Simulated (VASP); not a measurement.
# Al4Ni (P4/nmm) in VASP: further runs

Al4Ni is run at these levels: PBE; tasks: single point.

All numbers are computed with VASP 6.6.1; they aren't measurements. Logs are shortened: lines on timing, memory, paths and dates and some standing lists are left out, and cuts for length are marked.

### 1 The cell of the first run

It takes space group P4/nmm (No. 129, tetragonal). Conventional cell: a = 4.071 Å, b = 4.071 Å, c = 9.512 Å, α = 90.00°, β = 90.00°, γ = 90.00°. Within 3.3 Å of Al (site symmetry -4m2) lie 4 Ni at 2.49 Å and 6 Al at 2.76 to 2.88 Å. Within 3.7 Å of Al (site symmetry 4mm) lie 12 Al at 2.84 to 2.88 Å and 1 Ni at 3.34 Å. Al (site symmetry 2mm) has 2 Ni at 2.43 Å and 9 Al at 2.76 to 2.88 Å within 3.2 Å. Within 3.2 Å of Ni (site symmetry 4mm) lie 8 Al at 2.43 to 2.49 Å.

The cell was generated, and may not be a known phase.

### 2 Single point, PBE

INCAR reads:

```
SYSTEM = Al4Ni
PREC = Accurate
ENCUT = 520
EDIFF = 1E-7
ISMEAR = 0
SIGMA = 0.1
LREAL = .False.
LASPH = .True.
NELM = 80
ALGO = Fast
ISIF = 2
LWAVE = .False.
LCHARG = .False.
GGA = PE
NBANDS = 33
```

KPOINTS reads:

```
Automatic mesh
0
Gamma
  8 8 4
  0 0 0
```

POSCAR reads:

```
Al4Ni
1.0
    4.0710097870      0.0000000000      0.0000000000
    0.0000000000      4.0710097870      0.0000000000
    0.0000000000      0.0000000000      9.5118944678
Al Ni
8 2
Direct
    0.0000000000      0.0000000000      0.0000000000
    0.5000000000      0.5000000000      0.0000000000
    0.0000000000      0.5000000000      0.5014910256
    0.5000000000      0.0000000000      0.4985089744
    0.0000000000      0.0000000000      0.2905286261
    0.5000000000      0.5000000000      0.2905286261
    0.5000000000      0.5000000000      0.7094713739
    0.0000000000      0.0000000000      0.7094713739
    0.0000000000      0.5000000000      0.1503617094
    0.5000000000      0.0000000000      0.8496382906
```

Potentials or basis: VASP PAW PBE potentials, release 64 (Al, Ni).

Run with:

```sh
cat potpaw_PBE.64/Al/POTCAR potpaw_PBE.64/Ni/POTCAR > POTCAR
mpirun -np 1 vasp_std > vasp.out
```

OUTCAR:

```text
SYSTEM = Al4Ni
   PREC = Accurate
   ENCUT = 520
   EDIFF = 1E-7
   ISMEAR = 0
   LREAL = .False.
   LASPH = .True.
   NELM = 80
   ISIF = 2
   GGA = PE

 ion  position               nearest neighbor table
   1  0.000  0.000  0.000-   9 2.49  10 2.49   9 2.49  10 2.49   5 2.76   8 2.76   2 2.88   2 2.88
                             2 2.88   2 2.88
   2  0.500  0.500  0.000-   9 2.49  10 2.49  10 2.49   9 2.49   6 2.76   7 2.76   1 2.88   1 2.88
                             1 2.88   1 2.88
   3  0.000  0.500  0.501-   7 2.84   8 2.84   8 2.84   7 2.84   5 2.86   5 2.86   6 2.86   6 2.86
                             4 2.88   4 2.88   4 2.88   4 2.88
   4  0.500  0.000  0.499-   5 2.84   6 2.84   6 2.84   5 2.84   7 2.86   7 2.86   8 2.86   8 2.86
                             3 2.88   3 2.88   3 2.88   3 2.88
   5  0.000  0.000  0.291-   9 2.43   9 2.43   1 2.76   4 2.84   4 2.84   3 2.86   3 2.86   6 2.88
                             6 2.88   6 2.88   6 2.88
   6  0.500  0.500  0.291-   9 2.43   9 2.43   2 2.76   4 2.84   4 2.84   3 2.86   3 2.86   5 2.88
                             5 2.88   5 2.88   5 2.88
   7  0.500  0.500  0.709-  10 2.43  10 2.43   2 2.76   3 2.84   3 2.84   4 2.86   4 2.86   8 2.88
                             8 2.88   8 2.88   8 2.88
   8  0.000  0.000  0.709-  10 2.43  10 2.43   1 2.76   3 2.84   3 2.84   4 2.86   4 2.86   7 2.88
                             7 2.88   7 2.88   7 2.88
   9  0.000  0.500  0.150-   5 2.43   6 2.43   5 2.43   6 2.43   1 2.49   1 2.49   2 2.49   2 2.49

  10  0.500  0.000  0.850-   7 2.43   8 2.43   7 2.43   8 2.43   2 2.49   1 2.49   1 2.49   2 2.49

  LATTYP: Found a simple tetragonal cell.
 ALAT       =     4.0710097870
 C/A-ratio  =     2.3364951119

  Lattice vectors:

 A1 = (   4.0710097870,   0.0000000000,   0.0000000000)
 A2 = (   0.0000000000,   4.0710097870,   0.0000000000)
 A3 = (   0.0000000000,   0.0000000000,   9.5118944678)

Analysis of symmetry for initial positions (statically):
=====================================================================
 Subroutine PRICEL returns:
 Original cell was already a primitive cell.

 Routine SETGRP: Setting up the symmetry group for a
 simple tetragonal supercell.

 Subroutine GETGRP returns: Found 16 space group operations
 (whereof  8 operations were pure point group operations)
 out of a pool of 16 trial point group operations.

The static configuration has the point symmetry D_2d.
 The point group associated with its full space group is D_4h.

Analysis of symmetry for dynamics (positions and initial velocities):
=====================================================================
 Subroutine PRICEL returns:
 Original cell was already a primitive cell.

 Routine SETGRP: Setting up the symmetry group for a
 simple tetragonal supercell.

 Subroutine GETGRP returns: Found 16 space group operations
 (whereof  8 operations were pure point group operations)
 out of a pool of 16 trial point group operations.

The dynamic configuration has the point symmetry D_2d.
 The point group associated with its full space group is D_4h.

 Subroutine INISYM returns: Found 16 space group operations
 (whereof  8 operations are pure point group operations),
 and found     1 'primitive' translations

----------------------------------------------------------------------------------------

                                     Primitive cell

  volume of cell :     157.6418

  direct lattice vectors                    reciprocal lattice vectors
     4.071009787  0.000000000  0.000000000     0.245639301  0.000000000  0.000000000
     0.000000000  4.071009787  0.000000000     0.000000000  0.245639301  0.000000000
     0.000000000  0.000000000  9.511894468     0.000000000  0.000000000  0.105131528

  length of vectors
     4.071009787  4.071009787  9.511894468     0.245639301  0.245639301  0.105131528

  position of ions in fractional coordinates (direct lattice)
     0.000000000  0.000000000  0.000000000
     0.500000000  0.500000000  0.000000000
     0.000000000  0.500000000  0.501491026
     0.500000000  0.000000000  0.498508974
     0.000000000  0.000000000  0.290528626
     0.500000000  0.500000000  0.290528626
     0.500000000  0.500000000  0.709471374
     0.000000000  0.000000000  0.709471374
     0.000000000  0.500000000  0.150361709
     0.500000000  0.000000000  0.849638291

  ion indices of the primitive-cell ions
   primitive index   ion index
                 1           1
                 2           2
                 3           3
                 4           4
                 5           5
                 6           6
                 7           7
                 8           8
                 9           9
                10          10

----------------------------------------------------------------------------------------

 KPOINTS: Automatic mesh

Automatic generation of k-mesh.
 Grid dimensions read from file:
 generate k-points for:    8    8    4

 Generating k-lattice:

  Cartesian coordinates                     Fractional coordinates (reciprocal lattice)
     0.030704913  0.000000000  0.000000000     0.125000000  0.000000000  0.000000000
     0.000000000  0.030704913  0.000000000     0.000000000  0.125000000  0.000000000
     0.000000000  0.000000000  0.026282882     0.000000000  0.000000000  0.250000000

  Length of vectors
     0.030704913  0.030704913  0.026282882

  Shift w.r.t. Gamma in fractional coordinates (k-lattice)
     0.000000000  0.000000000  0.000000000

 Subroutine IBZKPT returns following result:
 ===========================================

 Found     45 irreducible k-points:

 Following reciprocal coordinates:
            Coordinates               Weight
  0.000000  0.000000  0.000000      1.000000
  0.125000  0.000000  0.000000      4.000000
  0.250000  0.000000  0.000000      4.000000
  0.375000  0.000000  0.000000      4.000000
  0.500000  0.000000  0.000000      2.000000
  0.125000  0.125000  0.000000      4.000000
[... 16 lines left out ...]
  0.375000  0.125000  0.250000     16.000000
  0.500000  0.125000  0.250000      8.000000
 [... further k-points ...]
   k-points           NKPTS =     45   k-points in BZ     NKDIM =     45   number of bands    NBANDS=     33
   number of dos      NEDOS =    301   number of ions     NIONS =     10
   total plane-waves  NPLWV =  64800
   dimension x,y,z NGX =    30 NGY =   30 NGZ =   72
   dimension x,y,z NGXF=    60 NGYF=   60 NGZF=  144
   ions per type =               8   2
   NGX,Y,Z   is equivalent  to a cutoff of  12.25, 12.25, 12.58 a.u.
   NGXF,Y,Z  is equivalent  to a cutoff of  24.50, 24.50, 25.17 a.u.
 SYSTEM =  Al4Ni
   PREC   = accura    normal or accurate (medium, high low for compatibility)
   ISTART =      0    job   : 0-new  1-cont  2-samecut
   ICHARG =      2    charge: 1-file 2-atom 10-const
   ISPIN  =      1    spin polarized calculation?
   LNONCOLLINEAR =      F non collinear calculations
   LSORBIT =      F    spin-orbit coupling
   LASPH  =      T    aspherical Exc in radial PAW
   ENCUT  =  520.0 eV  38.22 Ry    6.18 a.u.   7.57  7.57 17.69*2*pi/ulx,y,z
   NELM   =     80;   NELMIN=  2; NELMDL= -5     # of ELM steps
   EDIFF  = 0.1E-06   stopping-criterion for ELM
   LREAL  =      F    real-space projection
   EDIFFG = 0.1E-05   stopping-criterion for IOM
   NSW    =      0    number of steps for IOM
   IBRION =     -1    ionic relax: 0-MD 1-quasi-New 2-CG
   NFREE  =      0    steps in history (QN), initial steepest desc. (CG)
   ISIF   =      2    stress and relaxation
   ISYM   =      2    0-nonsym 1-usesym 2-fastsym
   POTIM  = 0.5000    time-step for ionic-motion
   TEBEG  =    0.0;   TEEND  =   0.0 temperature during run
   PSTRESS=    0.0 pullay stress
   NELECT =      44.0000    total number of electrons
   NUPDOWN=      -1.0000    fix difference up-down
   EMIN   =  10.00;   EMAX   =-10.00  energy-range for DOS
   EFERMI =   0.00;   METHOD = LEGACY
   ISMEAR =     0;   SIGMA  =   0.10  broadening in eV -4-tet -1-fermi 0-gaus
   EFERMI_NEDOS =   21; number of points for ismear=-14 and -15
   IALGO  =     68    algorithm
   IMIX   =      4    mixing-type and parameters
     AMIX     =   0.40;   BMIX     =  1.00
     AMIX_MAG =   1.60;   BMIX_MAG =  1.00
  volume/ion in A,a.u.               =      15.76       106.38
  Fermi-wavevector in a.u.,A,eV,Ry     =   1.069881  2.021781 15.573832  1.144644
  Thomas-Fermi vector in A             =   2.205574
   LORBIT       =      0    0 simple, 1 ext, 2 COOP (PROOUT), +10 PAW based schemes
   GGA     = PE    functional components
   LHFCALC =     F    Hartree Fock is set to
   AEXX    =    0.0000 exact exchange contribution
   IVDW    =     0    specifies the selected vdW correction
   LEPSILON=     F    determine dielectric tensor
   LRPA    =     F    only Hartree local field effects (RPA)
 non-spin polarized calculation
 RMM-DIIS sequential band-by-band and
 Gauss-broadening in eV      SIGMA  =   0.10
  energy-cutoff  :      520.00
  volume of cell :      157.64
 maximum number of plane-waves:      4275
   NGX = 15   NGY = 15   NGZ = 35

 number of electron      44.0000028 magnetization

 Free energy of the ion-electron system (eV)
  ---------------------------------------------------
  ext. energy  EPLUGINS =         0.00000000
  ---------------------------------------------------
  free energy    TOTEN  =       -43.35640387 eV

  energy without entropy =      -43.33613531  energy(sigma->0) =      -43.34626959

 E-fermi :   7.7330     XC(G=0): -10.4383

 val. band max:        7.7267437616   @ k =   0.1250   0.0000   0.5000
 cond. band min:       7.7392522513   @ k =   0.5000   0.1250   0.0000
 fundamental gap:      0.0125084897
 Fermi energy:         7.7330219914

 k-point     1 :       0.0000    0.0000    0.0000
  band No.  band energies     occupation
      1      -3.0065      2.00000
      2      -1.2233      2.00000
      3      -1.0733      2.00000
      4       3.1733      2.00000
      5       3.6428      2.00000
      6       3.6833      2.00000
[... 853 lines left out ...]
     32      12.1762      0.00000
     33      12.2241      0.00000

 [... further k-points ...]

------------------------ aborting loop because EDIFF is reached ----------------------------------------

  FORCE on cell =-STRESS in cart. coord.  units (eV):
  Direction    XX          YY          ZZ          XY          YZ          ZX
  --------------------------------------------------------------------------------------
  -------------------------------------------------------------------------------------
  Total        0.0418535      0.0418535      0.0899619      0.0000000      0.0000000     -0.0000000
  in kB        0.4253741      0.4253741      0.9143191      0.0000000      0.0000000     -0.0000000
  external PRESSURE =       0.5883557 kB  Pullay stress =       0.0000000 kB

 VOLUME and BASIS-vectors are now :
 -----------------------------------------------------------------------------
  energy-cutoff  :      520.00
  volume of cell :      157.64
      direct lattice vectors                 reciprocal lattice vectors
     4.071009787  0.000000000  0.000000000     0.245639301  0.000000000  0.000000000
     0.000000000  4.071009787  0.000000000     0.000000000  0.245639301  0.000000000
     0.000000000  0.000000000  9.511894468     0.000000000  0.000000000  0.105131528

 POSITION                                       TOTAL-FORCE (eV/Angst)
 -----------------------------------------------------------------------------------
      0.00000      0.00000      0.00000        -0.000000      0.000000      0.000000
      2.03550      2.03550      0.00000         0.000000      0.000000      0.000000
      0.00000      2.03550      4.77013         0.000000      0.000000      0.000897
      2.03550      0.00000      4.74176        -0.000000     -0.000000     -0.000897
      0.00000      0.00000      2.76348        -0.000000     -0.000000      0.011304
      2.03550      2.03550      2.76348        -0.000000     -0.000000      0.011304
      2.03550      2.03550      6.74842        -0.000000     -0.000000     -0.011304
      0.00000      0.00000      6.74842         0.000000      0.000000     -0.011304
      0.00000      2.03550      1.43022        -0.000000     -0.000000     -0.022449
      2.03550      0.00000      8.08167        -0.000000     -0.000000      0.022449
 -----------------------------------------------------------------------------------
    total drift:                                0.000000     -0.000000      0.000000

  FREE ENERGIE OF THE ION-ELECTRON SYSTEM (eV)
  ---------------------------------------------------
  free  energy   TOTEN  =       -43.3564038666 eV

  energy  without entropy=      -43.3361353099  energy(sigma->0) =      -43.34626959
```

Run time: 2.7 min. Hardware: 1 thread of AMD EPYC 9R45 (Zen 5), shared host; peak memory 0.32 GiB.

Results:

```yaml
Free_energy: -43.3564 eV
Pressure: 0.1 GPa
Largest_force: 0.022 eV/Å
Band_gap_on_the_k_mesh: zero (bands 22 and 23 overlap by 1.67 eV)
```

Forces in eV/Å, atoms in the order of the input:
```
Al   0.000  0.000  0.000
Al   0.000  0.000  0.000
Al   0.000  0.000  0.001
Al   0.000  0.000 -0.001
Al   0.000  0.000  0.011
Al   0.000  0.000  0.011
Al   0.000  0.000 -0.011
Al   0.000  0.000 -0.011
Ni   0.000  0.000 -0.022
Ni   0.000  0.000  0.022
```

Levels at points of the mesh, in eV from the Fermi level:
```
           k point  band 19  band 20  band 21  band 22  band 23  band 24  band 25  band 26
(0.00, 0.00, 0.00)    -0.52    -0.33    -0.33    -0.25    -0.25     0.94     1.57     1.71
(0.50, 0.00, 0.00)    -0.76    -0.76    -0.30    -0.30     0.97     0.97     1.28     1.28
(0.50, 0.50, 0.00)    -2.06    -2.06    -1.64    -1.64    -0.36    -0.36     0.38     0.38
(0.00, 0.00, 0.50)    -1.18    -0.92    -0.11     0.03     1.21     1.32     1.57     1.57
(0.50, 0.00, 0.50)    -0.35    -0.35     0.56     0.56     0.89     0.89     1.54     1.54
(0.50, 0.50, 0.50)    -2.12    -2.12    -1.95    -1.95    -0.82    -0.82    -0.17    -0.17
```

(Part 1 of 2 ends here.)
